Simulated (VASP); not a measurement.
# MnSb4 (P4/mmm) in VASP: a series of runs

MnSb4 is run at these levels: PBEsol, PBE; tasks: single point.

Everything below comes from runs of VASP 6.6.1. Logs are shortened: lines on timing, memory, paths and dates and some standing lists are left out, and cuts for length are marked.

## (1) The cell of the first run

The structure is tetragonal, space group P4/mmm (No. 123). The conventional cell has a = 3.080 Å, b = 3.080 Å, c = 14.994 Å, α = 90.00°, β = 90.00°, γ = 90.00°. Sb (site symmetry 4mm) has 1 Mn at 2.70 Å and 5 Sb at 3.08 to 3.29 Å within 3.6 Å. Sb (site symmetry 4mm) has 6 Sb at 3.02 to 3.29 Å within 4.0 Å. Within 3.6 Å of Mn (site symmetry 4/mmm) lie 2 Sb at 2.70 Å and 4 Mn at 3.08 Å.

## (2) Single point, PBEsol, collinear spin, ferromagnetic start

The input, INCAR:

```
  ALGO = Normal
  EDIFF = 1E-7
  ENCUT = 520
  GGA = PS
  ISIF = 2
  ISMEAR = -1
  ISPIN = 2
  LASPH = T
  LCHARG = F
  LMAXMIX = 4
  LORBIT = 11
  LREAL = F
  LWAVE = F
  MAGMOM = 0 0 0 0 4
  NBANDS = 28
  NELM = 150
  PREC = Accurate
  SIGMA = 0.05
```

The input, KPOINTS:

```
k-points
0
Gamma
  7 7 2
```

The input, POSCAR:

```
MnSb4
1.0
    3.0805000000      0.0000000000      0.0000000000
    0.0000000000      3.0805000000      0.0000000000
    0.0000000000      0.0000000000     14.9942030000
Sb Mn
4 1
Direct
    0.0000000000      0.0000000000      0.8196820000
    0.0000000000      0.0000000000      0.6005510000
    0.0000000000      0.0000000000      0.3994490000
    0.0000000000      0.0000000000      0.1803180000
    0.0000000000      0.0000000000      0.0000000000
```

Potentials or basis: VASP PAW PBE potentials, release 64 (Sb, Mn_pv).

Launch:

```bash
cat potpaw_PBE.64/Sb/POTCAR potpaw_PBE.64/Mn_pv/POTCAR > POTCAR
mpirun -np 1 vasp_std > vasp.out
```

OUTCAR:

```text
EDIFF = 1E-7
   ENCUT = 520
   GGA = PS
   ISIF = 2
   ISMEAR = -1
   ISPIN = 2
   LASPH = T
   LORBIT = 11
   LREAL = F
   NELM = 150
   PREC = Accurate

 ion  position               nearest neighbor table
   1  0.000  0.000  0.820-   5 2.70   2 3.29
   2  0.000  0.000  0.601-   3 3.02   1 3.29
   3  0.000  0.000  0.399-   2 3.02   4 3.29
   4  0.000  0.000  0.180-   5 2.70   3 3.29
   5  0.000  0.000  0.000-   1 2.70   4 2.70

  LATTYP: Found a simple tetragonal cell.
 ALAT       =     3.0805000000
 C/A-ratio  =     4.8674575556

  Lattice vectors:

 A1 = (   3.0805000000,   0.0000000000,   0.0000000000)
 A2 = (   0.0000000000,   3.0805000000,   0.0000000000)
 A3 = (   0.0000000000,   0.0000000000,  14.9942030000)

Analysis of symmetry for initial positions (statically):
=====================================================================
 Subroutine PRICEL returns:
 Original cell was already a primitive cell.

 Routine SETGRP: Setting up the symmetry group for a
 simple tetragonal supercell.

 Subroutine GETGRP returns: Found 16 space group operations
 (whereof 16 operations were pure point group operations)
 out of a pool of 16 trial point group operations.

The static configuration has the point symmetry D_4h.

Analysis of symmetry for dynamics (positions and initial velocities):
=====================================================================
 Subroutine PRICEL returns:
 Original cell was already a primitive cell.

 Routine SETGRP: Setting up the symmetry group for a
 simple tetragonal supercell.

 Subroutine GETGRP returns: Found 16 space group operations
 (whereof 16 operations were pure point group operations)
 out of a pool of 16 trial point group operations.

The dynamic configuration has the point symmetry D_4h.

Analysis of structural, dynamic, and magnetic symmetry:
=====================================================================
 Subroutine PRICEL returns:
 Original cell was already a primitive cell.

 Routine SETGRP: Setting up the symmetry group for a
 simple tetragonal supercell.

 Subroutine GETGRP returns: Found 16 space group operations
 (whereof 16 operations were pure point group operations)
 out of a pool of 16 trial point group operations.

The overall configuration has the point symmetry D_4h.

 Subroutine INISYM returns: Found 16 space group operations
 (whereof 16 operations are pure point group operations),
 and found     1 'primitive' translations

----------------------------------------------------------------------------------------

                                     Primitive cell

  volume of cell :     142.2872

  direct lattice vectors                    reciprocal lattice vectors
     3.080500000  0.000000000  0.000000000     0.324622626  0.000000000  0.000000000
     0.000000000  3.080500000  0.000000000     0.000000000  0.324622626  0.000000000
     0.000000000  0.000000000 14.994203000     0.000000000  0.000000000  0.066692441

  length of vectors
     3.080500000  3.080500000 14.994203000     0.324622626  0.324622626  0.066692441

  position of ions in fractional coordinates (direct lattice)
     0.000000000  0.000000000  0.819682000
     0.000000000  0.000000000  0.600551000
     0.000000000  0.000000000  0.399449000
     0.000000000  0.000000000  0.180318000
     0.000000000  0.000000000  0.000000000

  ion indices of the primitive-cell ions
   primitive index   ion index
                 1           1
                 2           2
                 3           3
                 4           4
                 5           5

----------------------------------------------------------------------------------------

 KPOINTS: k-points

Automatic generation of k-mesh.
 Grid dimensions read from file:
 generate k-points for:    7    7    2

 Generating k-lattice:

  Cartesian coordinates                     Fractional coordinates (reciprocal lattice)
     0.046374661  0.000000000  0.000000000     0.142857143  0.000000000  0.000000000
     0.000000000  0.046374661  0.000000000     0.000000000  0.142857143  0.000000000
     0.000000000  0.000000000  0.033346221     0.000000000  0.000000000  0.500000000

  Length of vectors
     0.046374661  0.046374661  0.033346221

  Shift w.r.t. Gamma in fractional coordinates (k-lattice)
     0.000000000  0.000000000  0.000000000

 Subroutine IBZKPT returns following result:
 ===========================================

 Found     20 irreducible k-points:

 Following reciprocal coordinates:
            Coordinates               Weight
  0.000000  0.000000  0.000000      1.000000
  0.142857  0.000000  0.000000      4.000000
  0.285714  0.000000  0.000000      4.000000
  0.428571  0.000000  0.000000      4.000000
  0.142857  0.142857  0.000000      4.000000
  0.285714  0.142857  0.000000      8.000000
[... 12 lines left out ...]
  0.428571  0.285714  0.500000      8.000000
  0.428571  0.428571  0.500000      4.000000
   k-points           NKPTS =     20   k-points in BZ     NKDIM =     20   number of bands    NBANDS=     28
   number of dos      NEDOS =    301   number of ions     NIONS =      5
   total plane-waves  NPLWV =  64512
   dimension x,y,z NGX =    24 NGY =   24 NGZ =  112
   dimension x,y,z NGXF=    48 NGYF=   48 NGZF=  224
   ions per type =               4   1
   NGX,Y,Z   is equivalent  to a cutoff of  12.95, 12.95, 12.42 a.u.
   NGXF,Y,Z  is equivalent  to a cutoff of  25.90, 25.90, 24.84 a.u.
 SYSTEM =  unknown system
   PREC   = accura    normal or accurate (medium, high low for compatibility)
   ISTART =      0    job   : 0-new  1-cont  2-samecut
   ICHARG =      2    charge: 1-file 2-atom 10-const
   ISPIN  =      2    spin polarized calculation?
   LNONCOLLINEAR =      F non collinear calculations
   LSORBIT =      F    spin-orbit coupling
   LASPH  =      T    aspherical Exc in radial PAW
   ENCUT  =  520.0 eV  38.22 Ry    6.18 a.u.   5.73  5.73 27.88*2*pi/ulx,y,z
   NELM   =    150;   NELMIN=  2; NELMDL= -5     # of ELM steps
   EDIFF  = 0.1E-06   stopping-criterion for ELM
   LREAL  =      F    real-space projection
   EDIFFG = 0.1E-05   stopping-criterion for IOM
   NSW    =      0    number of steps for IOM
   IBRION =     -1    ionic relax: 0-MD 1-quasi-New 2-CG
   NFREE  =      0    steps in history (QN), initial steepest desc. (CG)
   ISIF   =      2    stress and relaxation
   ISYM   =      2    0-nonsym 1-usesym 2-fastsym
   POTIM  = 0.5000    time-step for ionic-motion
   TEBEG  =    0.0;   TEEND  =   0.0 temperature during run
   PSTRESS=    0.0 pullay stress
   NELECT =      33.0000    total number of electrons
   NUPDOWN=      -1.0000    fix difference up-down
   EMIN   =  10.00;   EMAX   =-10.00  energy-range for DOS
   EFERMI =   0.00;   METHOD = LEGACY
   ISMEAR =    -1;   SIGMA  =   0.05  broadening in eV -4-tet -1-fermi 0-gaus
   EFERMI_NEDOS =   21; number of points for ismear=-14 and -15
   IALGO  =     38    algorithm
   IMIX   =      4    mixing-type and parameters
     AMIX     =   0.40;   BMIX     =  1.00
     AMIX_MAG =   1.60;   BMIX_MAG =  1.00
  volume/ion in A,a.u.               =      28.46       192.04
  Fermi-wavevector in a.u.,A,eV,Ry     =   1.005829  1.900741 13.764908  1.011692
  Thomas-Fermi vector in A             =   2.138533
   LORBIT       =     11    0 simple, 1 ext, 2 COOP (PROOUT), +10 PAW based schemes
   GGA     = PS    functional components
   LHFCALC =     F    Hartree Fock is set to
   AEXX    =    0.0000 exact exchange contribution
   IVDW    =     0    specifies the selected vdW correction
   LEPSILON=     F    determine dielectric tensor
   LRPA    =     F    only Hartree local field effects (RPA)
 spin polarized calculation
  energy-cutoff  :      520.00
  volume of cell :      142.29
 maximum number of plane-waves:      3852
 NGX is ok and might be reduce to    24
   NGX = 11   NGY = 11   NGZ = 55

 number of electron      33.0000001 magnetization       4.0812367

 Free energy of the ion-electron system (eV)
  ---------------------------------------------------
  ext. energy  EPLUGINS =         0.00000000
  ---------------------------------------------------
  free energy    TOTEN  =       -26.15297370 eV

  energy without entropy =      -26.12933212  energy(sigma->0) =      -26.14115291

 E-fermi :   6.3445     XC(G=0):  -9.7687

 val. band max:        6.3334334141   @ k =   0.4286   0.0000   0.0000
 cond. band min:       6.3805020193   @ k =   0.4286   0.0000   0.5000
 fundamental gap:      0.0470686052
 Fermi energy:         6.3445237033

 spin component 1

 k-point     1 :       0.0000    0.0000    0.0000
  band No.  band energies     occupation
      1     -43.5420      1.00000
      2     -43.5420      1.00000
      3     -43.3547      1.00000
      4      -5.8070      1.00000
      5      -5.2011      1.00000
      6      -4.9479      1.00000
[... 20 lines left out ...]
     27      13.6806      0.00000
[... 566 lines left out ...]
      5      -0.6735      1.00000
      6      -0.1190      1.00000
[... 20 lines left out ...]
     27       9.8997      0.00000
     28      10.3686      0.00000
 Fermi energy:         6.3445237033

 spin component 2

 k-point     1 :       0.0000    0.0000    0.0000
  band No.  band energies     occupation
      1     -39.5414      1.00000
      2     -39.4422      1.00000
      3     -39.4422      1.00000
      4      -5.7980      1.00000
      5      -5.2051      1.00000
      6      -4.9284      1.00000
[... 20 lines left out ...]
     27      13.6939      0.00000
[... 567 lines left out ...]
      6      -0.1217      1.00000
[... 20 lines left out ...]
     27      10.3762      0.00000
     28      10.6237      0.00000

------------------------ aborting loop because EDIFF is reached ----------------------------------------

  FORCE on cell =-STRESS in cart. coord.  units (eV):
  Direction    XX          YY          ZZ          XY          YZ          ZX
  --------------------------------------------------------------------------------------
  -------------------------------------------------------------------------------------
  Total       -2.4283076     -2.4283076     -3.0836831      0.0000000     -0.0000000      0.0000000
  in kB      -27.3431455    -27.3431455    -34.7227818      0.0000000     -0.0000000      0.0000000
  external PRESSURE =     -29.8030243 kB  Pullay stress =       0.0000000 kB

 VOLUME and BASIS-vectors are now :
 -----------------------------------------------------------------------------
  energy-cutoff  :      520.00
  volume of cell :      142.29
      direct lattice vectors                 reciprocal lattice vectors
     3.080500000  0.000000000  0.000000000     0.324622626  0.000000000  0.000000000
     0.000000000  3.080500000  0.000000000     0.000000000  0.324622626  0.000000000
     0.000000000  0.000000000 14.994203000     0.000000000  0.000000000  0.066692441

 POSITION                                       TOTAL-FORCE (eV/Angst)
 -----------------------------------------------------------------------------------
      0.00000      0.00000     12.29048        -0.000000      0.000000      0.009313
      0.00000      0.00000      9.00478         0.000000      0.000000      0.014086
      0.00000      0.00000      5.98942        -0.000000      0.000000     -0.014086
      0.00000      0.00000      2.70372         0.000000     -0.000000     -0.009313
      0.00000      0.00000      0.00000        -0.000000     -0.000000      0.000000
 -----------------------------------------------------------------------------------
    total drift:                                0.000000     -0.000000     -0.000000

  FREE ENERGIE OF THE ION-ELECTRON SYSTEM (eV)
  ---------------------------------------------------
  free  energy   TOTEN  =       -26.1529736999 eV

  energy  without entropy=      -26.1293321194  energy(sigma->0) =      -26.14115291

 total charge

# of ion       s       p       d       tot
------------------------------------------
    1        1.203   1.153   0.036   2.392
    2        1.216   1.118   0.036   2.370
    3        1.216   1.118   0.036   2.370
    4        1.203   1.153   0.036   2.392
    5        0.307   6.127   4.957  11.391
--------------------------------------------------
tot          5.145  10.667   5.101  20.913

 magnetization (x)

# of ion       s       p       d       tot
------------------------------------------
    1       -0.004  -0.024   0.002  -0.027
    2       -0.000   0.006   0.000   0.006
    3       -0.000   0.006   0.000   0.006
    4       -0.004  -0.024   0.002  -0.027
    5        0.031   0.027   3.781   3.839
--------------------------------------------------
tot          0.021  -0.009   3.785   3.797
```

Wall time 4.8 min (1 thread of Intel Xeon 8259CL, shared host); peak memory 0.35 GiB.

What came out:

```yaml
Free_energy: -26.1530 eV
Pressure: -3.0 GPa
Largest_force: 0.014 eV/Å
Net_moment: 4.08 μB per cell
Site_moments: Sb -0.03, +0.01 (each value once); Mn +3.84 μB
Valence_electrons_inside_the_program's_atomic_spheres: Sb 2.39, 2.37 (each value once); Mn 11.39
```

Forces in eV/Å, atoms in the order of the input:
```
Sb   0.000  0.000  0.009
Sb   0.000  0.000  0.014
Sb   0.000  0.000 -0.014
Sb   0.000  0.000 -0.009
Mn   0.000  0.000  0.000
```

Levels at points of the mesh, in eV from the Fermi level:
Spin up:
| k point | band 17 | band 18 | band 19 | band 20 | band 21 | band 22 |
| --- | --- | --- | --- | --- | --- | --- |
| (0.00, 0.00, 0.00) | 1.77 | 3.71 | 3.71 | 4.32 | 4.32 | 4.48 |
| (0.00, 0.00, 0.50) | 3.17 | 3.73 | 3.73 | 4.16 | 4.16 | 4.67 |
Spin down:
| k point | band 12 | band 13 | band 14 | band 15 | band 16 | band 17 | band 18 | band 19 |
| --- | --- | --- | --- | --- | --- | --- | --- | --- |
| (0.00, 0.00, 0.00) | 0.14 | 0.93 | 1.50 | 1.50 | 1.95 | 2.84 | 3.72 | 3.72 |
| (0.00, 0.00, 0.50) | 0.14 | 0.43 | 1.50 | 1.50 | 1.95 | 3.76 | 3.76 | 3.89 |

Caveat: the PAW data sets were made with another functional, which shifts forces and pressure a little; spin-orbit coupling is left out, which moves the levels of the heavy elements; a cell with one magnetic atom can't hold antiferromagnetic order, which such compounds often take.

## (3) Single point, PBEsol, collinear spin, ferromagnetic start

The input, INCAR:

```
SYSTEM = MnSb4
  PREC = Accurate
  ENCUT = 520
  EDIFF = 1E-7
  ISMEAR = -1
  SIGMA = 0.05
  LREAL = .FALSE.
  LASPH = .TRUE.
  NELM = 150
  ALGO = Normal
  ISIF = 2
  LWAVE = .FALSE.
  LCHARG = .FALSE.
  ISPIN = 2
  MAGMOM = 0 0 0 0 4
  LORBIT = 11
  LMAXMIX = 4
  GGA = PS
  NBANDS = 28
```

The input, KPOINTS:

```
Automatic mesh
0
G
  7 7 2
  0 0 0
```

POSCAR is that of step 2.

Potentials or basis: VASP PAW PBE potentials, release 64 (Sb, Mn_pv).

Launch:

```bash
cat potpaw_PBE.64/Sb/POTCAR potpaw_PBE.64/Mn_pv/POTCAR > POTCAR
mpirun -np 1 vasp_std > vasp.out
```

Run time: 4.5 min. Hardware: 1 thread of Intel Xeon 8259CL, shared host; peak memory 0.35 GiB.

It converged, with:

| Quantity | Value |
| --- | --- |
| Free energy | -26.1530 eV |
| Pressure | -3.0 GPa |
| Largest force | 0.014 eV/Å |
| Net moment | 4.08 μB per cell |
| Site moments | Sb -0.03, +0.01 (each value once); Mn +3.84 μB |
| Valence electrons inside the program's atomic spheres | Sb 2.39, 2.37 (each value once); Mn 11.39 |

Forces in eV/Å, atoms in the order of the input:
```
Sb   0.000  0.000  0.009
Sb   0.000  0.000  0.014
Sb   0.000  0.000 -0.014
Sb   0.000  0.000 -0.009
Mn   0.000  0.000  0.000
```

Stress tensor (GPa, compression positive):
```
-2.73  0.00  0.00
 0.00 -2.73  0.00
 0.00  0.00 -3.47
```

Levels at points of the mesh, in eV from the Fermi level:
Spin up:
```csv
k point,band 15,band 16,band 17,band 18,band 19,band 20,band 21,band 22,band 23,band 24
"(0.00, 0.00, 0.00)",-1.86,0.82,1.77,3.71,3.71,4.32,4.32,4.48,4.48,5.26
"(0.00, 0.00, 0.50)",-1.86,-0.52,3.17,3.73,3.73,4.16,4.16,4.67,4.67,5.19
```
Spin down:
| k point | band 12 | band 13 | band 14 | band 15 | band 16 | band 17 | band 18 | band 19 |
| --- | --- | --- | --- | --- | --- | --- | --- | --- |
| (0.00, 0.00, 0.00) | 0.14 | 0.93 | 1.50 | 1.50 | 1.95 | 2.84 | 3.72 | 3.72 |
| (0.00, 0.00, 0.50) | 0.14 | 0.43 | 1.50 | 1.50 | 1.95 | 3.76 | 3.76 | 3.89 |

Caveat: the PAW data sets were made with another functional, which shifts forces and pressure a little; spin-orbit coupling is left out, which moves the levels of the heavy elements; a cell with one magnetic atom can't hold antiferromagnetic order, which such compounds often take.

## (4) Single point, PBE, collinear spin, ferromagnetic start

The input, INCAR:

```
SYSTEM = MnSb4
  PREC = Accurate
  ENCUT = 520
  EDIFF = 1E-6
  ISMEAR = -1
  SIGMA = 0.05
  LREAL = .FALSE.
  LASPH = .TRUE.
  NELM = 150
  ALGO = Normal
  ISIF = 2
  LWAVE = .FALSE.
  LCHARG = .TRUE.
  ISPIN = 2
  MAGMOM = 0 0 0 0 5.5
  LORBIT = 11
  LMAXMIX = 4
  GGA = PE
  LELF = .TRUE.
  LVHAR = .TRUE.
  NBANDS = 28
```

The input, KPOINTS:

```
Automatic mesh
0
G
  9 9 2
  0 0 0
```

POSCAR is that of step 3.

Launch:

```bash
cat potpaw_PBE.64/Sb/POTCAR potpaw_PBE.64/Mn_pv/POTCAR > POTCAR
mpirun -np 1 vasp_std > vasp.out
```

Run time: 7.2 min. Hardware: 1 thread of Intel Xeon 8259CL, shared host; peak memory 0.4 GiB.

Results (log left out):

```yaml
Free_energy: -23.9357 eV
Pressure: -0.4 GPa
Largest_force: 0.036 eV/Å
Net_moment: 3.97 μB per cell
Site_moments: Sb -0.04, +0.00 (each value once); Mn +3.82 μB
Valence_electrons_inside_the_program's_atomic_spheres: Sb 2.40, 2.37 (each value once); Mn 11.39
```

Forces on the atoms (eV/Å):
```
Sb   0.000  0.000 -0.036
Sb   0.000  0.000 -0.027
Sb   0.000  0.000  0.027
Sb   0.000  0.000  0.036
Mn   0.000  0.000  0.000
```

Stress tensor (GPa, compression positive):
```
 0.06  0.00  0.00
 0.00  0.06  0.00
 0.00  0.00 -1.38
```

Levels at points of the mesh, in eV from the Fermi level:
Spin up:
```tsv
k point	band 14	band 15	band 16	band 17	band 18	band 19	band 20	band 21	band 22	band 23
(0.00, 0.00, 0.00)	-2.20	-1.82	0.73	1.78	3.56	3.56	4.26	4.26	4.45	4.45
(0.00, 0.00, 0.50)	-2.04	-1.82	-0.57	3.13	3.57	3.57	4.13	4.13	4.64	4.64
```
Spin down:
```
           k point  band 10  band 11  band 12  band 13  band 14  band 15  band 16  band 17  band 18  band 19
(0.00, 0.00, 0.00)    -3.36    -0.98     0.16     0.82     1.56     1.56     1.97     2.81     3.56     3.56
(0.00, 0.00, 0.50)    -1.98    -1.59     0.16     0.35     1.56     1.56     1.97     3.59     3.59     3.84
```

Caveat: spin-orbit coupling is left out, which moves the levels of the heavy elements; a cell with one magnetic atom can't hold antiferromagnetic order, which such compounds often take.
